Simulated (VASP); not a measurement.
# CuAu (P4/mmm) in VASP: further runs

The runs below take CuAu through single point, with LDA.

Program: VASP 6.6.1. These are calculated values, not measurements. Logs are shortened: lines on timing, memory, paths and dates and some standing lists are left out, and cuts for length are marked.

**1. The cell of the first run**

It takes space group P4/mmm (No. 123, tetragonal). The conventional cell has a = 2.940 Å, b = 2.940 Å, c = 3.670 Å, α = 90.00°, β = 90.00°, γ = 90.00°. Within 3.7 Å of Cu (site symmetry 4/mmm) lie 8 Au at 2.77 Å and 6 Cu at 2.94 to 3.67 Å. Au (site symmetry 4/mmm) has 8 Cu at 2.77 Å and 6 Au at 2.94 to 3.67 Å within 3.7 Å.

**2. Single point, LDA (strain +0.050 along x and y, +0.000 along z)**

File INCAR:

```
PREC = Accurate
ENCUT = 520
EDIFF = 1E-7
ISMEAR = 0
SIGMA = 0.15
LREAL = False
LASPH = True
NELM = 60
ALGO = Fast
ISIF = 2
LWAVE = False
LCHARG = False
NBANDS = 18
```

File KPOINTS:

```
Automatic mesh
0
Gamma
  18 18 14
```

File POSCAR:

```
CuAu
1.0
    2.9400000000      0.0000000000      0.0000000000
    0.0000000000      2.9400000000      0.0000000000
    0.0000000000      0.0000000000      3.6700000000
Cu Au
1 1
Direct
    0.5000000000      0.5000000000      0.5000000000
    0.0000000000      0.0000000000      0.0000000000
```

Potentials or basis: VASP PAW LDA potentials, release 64 (Cu, Au).

On the command line:

```bash
cat potpaw_LDA.64/Cu/POTCAR potpaw_LDA.64/Au/POTCAR > POTCAR
mpirun -np 1 vasp_std > vasp.out
```

OUTCAR:

```text
PREC = Accurate
   ENCUT = 520
   EDIFF = 1E-7
   ISMEAR = 0
   LREAL = False
   LASPH = True
   NELM = 60
   ISIF = 2

 ion  position               nearest neighbor table
   1  0.500  0.500  0.500-   2 2.77   2 2.77   2 2.77   2 2.77   2 2.77   2 2.77   2 2.77   2 2.77

   2  0.000  0.000  0.000-   1 2.77   1 2.77   1 2.77   1 2.77   1 2.77   1 2.77   1 2.77   1 2.77

  LATTYP: Found a simple tetragonal cell.
 ALAT       =     2.9400000000
 C/A-ratio  =     1.2482993197

  Lattice vectors:

 A1 = (   2.9400000000,   0.0000000000,   0.0000000000)
 A2 = (   0.0000000000,   2.9400000000,   0.0000000000)
 A3 = (   0.0000000000,   0.0000000000,   3.6700000000)

Analysis of symmetry for initial positions (statically):
=====================================================================
 Subroutine PRICEL returns:
 Original cell was already a primitive cell.

 Routine SETGRP: Setting up the symmetry group for a
 simple tetragonal supercell.

 Subroutine GETGRP returns: Found 16 space group operations
 (whereof 16 operations were pure point group operations)
 out of a pool of 16 trial point group operations.

The static configuration has the point symmetry D_4h.

Analysis of symmetry for dynamics (positions and initial velocities):
=====================================================================
 Subroutine PRICEL returns:
 Original cell was already a primitive cell.

 Routine SETGRP: Setting up the symmetry group for a
 simple tetragonal supercell.

 Subroutine GETGRP returns: Found 16 space group operations
 (whereof 16 operations were pure point group operations)
 out of a pool of 16 trial point group operations.

The dynamic configuration has the point symmetry D_4h.

 Subroutine INISYM returns: Found 16 space group operations
 (whereof 16 operations are pure point group operations),
 and found     1 'primitive' translations

----------------------------------------------------------------------------------------

                                     Primitive cell

  volume of cell :      31.7220

  direct lattice vectors                    reciprocal lattice vectors
     2.940000000  0.000000000  0.000000000     0.340136054  0.000000000  0.000000000
     0.000000000  2.940000000  0.000000000     0.000000000  0.340136054  0.000000000
     0.000000000  0.000000000  3.670000000     0.000000000  0.000000000  0.272479564

  length of vectors
     2.940000000  2.940000000  3.670000000     0.340136054  0.340136054  0.272479564

  position of ions in fractional coordinates (direct lattice)
     0.500000000  0.500000000  0.500000000
     0.000000000  0.000000000  0.000000000

  ion indices of the primitive-cell ions
   primitive index   ion index
                 1           1
                 2           2

----------------------------------------------------------------------------------------

 KPOINTS: Automatic mesh

Automatic generation of k-mesh.
 Grid dimensions read from file:
 generate k-points for:   18   18   14

 Generating k-lattice:

  Cartesian coordinates                     Fractional coordinates (reciprocal lattice)
     0.018896447  0.000000000  0.000000000     0.055555556  0.000000000  0.000000000
     0.000000000  0.018896447  0.000000000     0.000000000  0.055555556  0.000000000
     0.000000000  0.000000000  0.019462826     0.000000000  0.000000000  0.071428571

  Length of vectors
     0.018896447  0.018896447  0.019462826

  Shift w.r.t. Gamma in fractional coordinates (k-lattice)
     0.000000000  0.000000000  0.000000000

 Subroutine IBZKPT returns following result:
 ===========================================

 Found    440 irreducible k-points:

 Following reciprocal coordinates:
            Coordinates               Weight
  0.000000  0.000000  0.000000      1.000000
  0.055556  0.000000  0.000000      4.000000
  0.111111  0.000000  0.000000      4.000000
  0.166667  0.000000  0.000000      4.000000
  0.222222  0.000000  0.000000      4.000000
  0.277778  0.000000  0.000000      4.000000
[... 16 lines left out ...]
  0.277778  0.111111  0.000000      8.000000
  0.333333  0.111111  0.000000      8.000000
 [... further k-points ...]
   k-points           NKPTS =    440   k-points in BZ     NKDIM =    440   number of bands    NBANDS=     18
   number of dos      NEDOS =    301   number of ions     NIONS =      2
   total plane-waves  NPLWV =  16128
   dimension x,y,z NGX =    24 NGY =   24 NGZ =   28
   dimension x,y,z NGXF=    48 NGYF=   48 NGZF=   56
   ions per type =               1   1
   NGX,Y,Z   is equivalent  to a cutoff of  13.57, 13.57, 12.68 a.u.
   NGXF,Y,Z  is equivalent  to a cutoff of  27.14, 27.14, 25.37 a.u.
 SYSTEM =  unknown system
   PREC   = accura    normal or accurate (medium, high low for compatibility)
   ISTART =      0    job   : 0-new  1-cont  2-samecut
   ICHARG =      2    charge: 1-file 2-atom 10-const
   ISPIN  =      1    spin polarized calculation?
   LNONCOLLINEAR =      F non collinear calculations
   LSORBIT =      F    spin-orbit coupling
   LASPH  =      T    aspherical Exc in radial PAW
   ENCUT  =  520.0 eV  38.22 Ry    6.18 a.u.   5.47  5.47  6.82*2*pi/ulx,y,z
   NELM   =     60;   NELMIN=  2; NELMDL= -5     # of ELM steps
   EDIFF  = 0.1E-06   stopping-criterion for ELM
   LREAL  =      F    real-space projection
   EDIFFG = 0.1E-05   stopping-criterion for IOM
   NSW    =      0    number of steps for IOM
   IBRION =     -1    ionic relax: 0-MD 1-quasi-New 2-CG
   NFREE  =      0    steps in history (QN), initial steepest desc. (CG)
   ISIF   =      2    stress and relaxation
   ISYM   =      2    0-nonsym 1-usesym 2-fastsym
   POTIM  = 0.5000    time-step for ionic-motion
   TEBEG  =    0.0;   TEEND  =   0.0 temperature during run
   PSTRESS=    0.0 pullay stress
   NELECT =      22.0000    total number of electrons
   NUPDOWN=      -1.0000    fix difference up-down
   EMIN   =  10.00;   EMAX   =-10.00  energy-range for DOS
   EFERMI =   0.00;   METHOD = LEGACY
   ISMEAR =     0;   SIGMA  =   0.15  broadening in eV -4-tet -1-fermi 0-gaus
   EFERMI_NEDOS =   21; number of points for ismear=-14 and -15
   IALGO  =     68    algorithm
   IMIX   =      4    mixing-type and parameters
     AMIX     =   0.40;   BMIX     =  1.00
     AMIX_MAG =   1.60;   BMIX_MAG =  1.00
  volume/ion in A,a.u.               =      15.86       107.04
  Fermi-wavevector in a.u.,A,eV,Ry     =   1.449090  2.738384 28.570371  2.099863
  Thomas-Fermi vector in A             =   2.566857
   LORBIT       =      0    0 simple, 1 ext, 2 COOP (PROOUT), +10 PAW based schemes
   GGA     = CA    functional components
   LHFCALC =     F    Hartree Fock is set to
   AEXX    =    0.0000 exact exchange contribution
   IVDW    =     0    specifies the selected vdW correction
   LEPSILON=     F    determine dielectric tensor
   LRPA    =     F    only Hartree local field effects (RPA)
 non-spin polarized calculation
 RMM-DIIS sequential band-by-band and
 Gauss-broadening in eV      SIGMA  =   0.15
  energy-cutoff  :      520.00
  volume of cell :       31.72
 maximum number of plane-waves:       878
 NGX is ok and might be reduce to    24

 number of electron      22.0000014 magnetization

 Free energy of the ion-electron system (eV)
  ---------------------------------------------------
  ext. energy  EPLUGINS =         0.00000000
  ---------------------------------------------------
  free energy    TOTEN  =        -9.00684086 eV

  energy without entropy =       -8.99969997  energy(sigma->0) =       -9.00327042

 E-fermi :   7.2719     XC(G=0): -12.4830

 val. band max:        7.2516472130   @ k =   0.4444   0.0000   0.0000
 cond. band min:       7.2737560524   @ k =   0.3889   0.2778   0.3571
 fundamental gap:      0.0221088394
 Fermi energy:         7.2718916155

 k-point     1 :       0.0000    0.0000    0.0000
  band No.  band energies     occupation
      1      -1.7254      2.00000
      2       1.4046      2.00000
      3       1.5338      2.00000
      4       3.4808      2.00000
      5       3.4808      2.00000
      6       4.2975      2.00000
[... 10 lines left out ...]
     17      22.8957      0.00000
     18      24.6861      0.00000

 k-point     2 :       0.0556    0.0000    0.0000
  band No.  band energies     occupation
      1      -1.6608      2.00000
      2       1.4363      2.00000
      3       1.5659      2.00000
      4       3.4501      2.00000
      5       3.4953      2.00000
      6       4.2742      2.00000
[... 10 lines left out ...]
     17      23.2865      0.00000
     18      24.7045      0.00000

 k-point     3 :       0.1111    0.0000    0.0000
  band No.  band energies     occupation
      1      -1.4698      2.00000
      2       1.5152      2.00000
      3       1.6744      2.00000
      4       3.3603      2.00000
      5       3.5384      2.00000
      6       4.2062      2.00000
[... 10 lines left out ...]
     17      24.5888      0.00000
     18      24.6831      0.00000

 k-point     4 :       0.1667    0.0000    0.0000
  band No.  band energies     occupation
      1      -1.1617      2.00000
      2       1.6178      2.00000
      3       1.8701      2.00000
      4       3.2190      2.00000
      5       3.6077      2.00000
      6       4.0995      2.00000
[... 375 lines left out ...]
      4       3.0065      2.00000
      5       3.5449      2.00000
      6       3.8157      2.00000
[... 10 lines left out ...]
     17      23.7296      0.00000
     18      25.4490      0.00000

 k-point    23 :       0.2778    0.1111    0.0000
  band No.  band energies     occupation
      1      -0.0327      2.00000
      2       2.0463      2.00000
      3       2.4483      2.00000
      4       2.8153      2.00000
      5       3.5711      2.00000
      6       3.6911      2.00000
[... 10 lines left out ...]
     17      22.5450      0.00000
     18      24.4207      0.00000

 k-point    24 :       0.3333    0.1111    0.0000
  band No.  band energies     occupation
      1       0.4719      2.00000
      2       2.1847      2.00000
      3       2.6345      2.00000
      4       2.6351      2.00000
      5       3.5893      2.00000
      6       3.6602      2.00000
[... 10 lines left out ...]
     17      21.3182      0.00000
     18      23.2942      0.00000

 [... further k-points ...]

------------------------ aborting loop because EDIFF is reached ----------------------------------------

  FORCE on cell =-STRESS in cart. coord.  units (eV):
  Direction    XX          YY          ZZ          XY          YZ          ZX
  --------------------------------------------------------------------------------------
  -------------------------------------------------------------------------------------
  Total       -3.5905942     -3.5905942     -3.4470603      0.0000000      0.0000000     -0.0000000
  in kB     -181.3494250   -181.3494250   -174.0999865      0.0000000      0.0000000     -0.0000000
  external PRESSURE =    -178.9329455 kB  Pullay stress =       0.0000000 kB

 VOLUME and BASIS-vectors are now :
 -----------------------------------------------------------------------------
  energy-cutoff  :      520.00
  volume of cell :       31.72
      direct lattice vectors                 reciprocal lattice vectors
     2.940000000  0.000000000  0.000000000     0.340136054  0.000000000  0.000000000
     0.000000000  2.940000000  0.000000000     0.000000000  0.340136054  0.000000000
     0.000000000  0.000000000  3.670000000     0.000000000  0.000000000  0.272479564

 POSITION                                       TOTAL-FORCE (eV/Angst)
 -----------------------------------------------------------------------------------
      1.47000      1.47000      1.83500         0.000000      0.000000      0.000000
      0.00000      0.00000      0.00000         0.000000      0.000000      0.000000
 -----------------------------------------------------------------------------------
    total drift:                                0.000000      0.000000     -0.000000

  FREE ENERGIE OF THE ION-ELECTRON SYSTEM (eV)
  ---------------------------------------------------
  free  energy   TOTEN  =        -9.0068408581 eV

  energy  without entropy=       -8.9996999726  energy(sigma->0) =       -9.00327042
```

It took 3.8 min on 1 thread of Intel Xeon 8481C, shared host; peak memory 0.36 GiB.

What came out:

| Item | Value |
| --- | --- |
| Free energy | -9.0068 eV |
| Pressure | -17.9 GPa |
| Band gap on the k mesh | zero (bands 11 and 12 overlap by 6.66 eV) |

Caveat: the cell differs from its parent crystal (strain +0.050 along x and y, +0.000 along z); the cell stands under tension; spin-orbit coupling is left out, which moves the levels of the heavy elements.

**3. Single point, LDA (strain +0.050 along x and y, +0.050 along z)**

File INCAR:

```
SYSTEM = CuAu
PREC = Accurate
ENCUT = 520
EDIFF = 1E-6
ISMEAR = 0
SIGMA = 0.15
LREAL = .False.
LASPH = .True.
NELM = 100
ALGO = Fast
ISIF = 2
LWAVE = .False.
LCHARG = .False.
GGA = CA
NBANDS = 18
```

File KPOINTS:

```
Automatic mesh
0
Gamma
  18 18 14
  0 0 0
```

POSCAR: that of step 2 with these lines changed.

```diff
@@ -4,3 +4,3 @@
     0.0000000000      2.9400000000      0.0000000000
-    0.0000000000      0.0000000000      3.6700000000
+    0.0000000000      0.0000000000      3.8535000000
 Cu Au
```

Potentials or basis: VASP PAW LDA potentials, release 64 (Cu, Au).

On the command line:

```bash
cat potpaw_LDA.64/Cu/POTCAR potpaw_LDA.64/Au/POTCAR > POTCAR
mpirun -np 1 vasp_std > vasp.out
```

Wall time 3.5 min (1 thread of Intel Xeon 8481C, shared host); peak memory 0.37 GiB.

The run converged. Its results:

| Item | Value |
| --- | --- |
| Free energy | -8.8157 eV |
| Pressure | -21.3 GPa |
| Band gap on the k mesh | zero (bands 11 and 12 overlap by 6.47 eV) |

Stress tensor (GPa, compression positive):
```
-21.23   0.00   0.00
  0.00 -21.23   0.00
  0.00   0.00 -21.31
```

Levels at points of the mesh, in eV from the Fermi level:
| k point | band 7 | band 8 | band 9 | band 10 | band 11 | band 12 | band 13 | band 14 | band 15 | band 16 |
| --- | --- | --- | --- | --- | --- | --- | --- | --- | --- | --- |
| (0.00, 0.00, 0.00) | -2.45 | -1.91 | -1.56 | -1.40 | -1.40 | 2.24 | 6.84 | 9.42 | 9.42 | 15.36 |
| (0.50, 0.00, 0.00) | -2.59 | -2.51 | -2.09 | -1.93 | -0.80 | -0.34 | 8.80 | 8.80 | 10.10 | 10.26 |
| (0.50, 0.50, 0.00) | -1.54 | -1.48 | -1.32 | -1.32 | 0.96 | 0.96 | 4.27 | 5.77 | 9.60 | 10.96 |
| (0.00, 0.00, 0.50) | -2.72 | -2.53 | -2.04 | -2.04 | -2.03 | -1.76 | 13.55 | 13.55 | 13.82 | 13.82 |
| (0.50, 0.00, 0.50) | -1.75 | -1.56 | -1.48 | -1.46 | -0.55 | -0.52 | 2.07 | 3.61 | 14.97 | 15.46 |
| (0.50, 0.50, 0.50) | -2.71 | -1.87 | -1.67 | -1.48 | 4.71 | 5.06 | 5.16 | 5.16 | 6.44 | 6.44 |

Caveat: the cell differs from its parent crystal (strain +0.050 along x and y, +0.050 along z); the cell stands under tension; spin-orbit coupling is left out, which moves the levels of the heavy elements.

The gap in the log of VASP goes by the Fermi energy; the results here count the filled bands.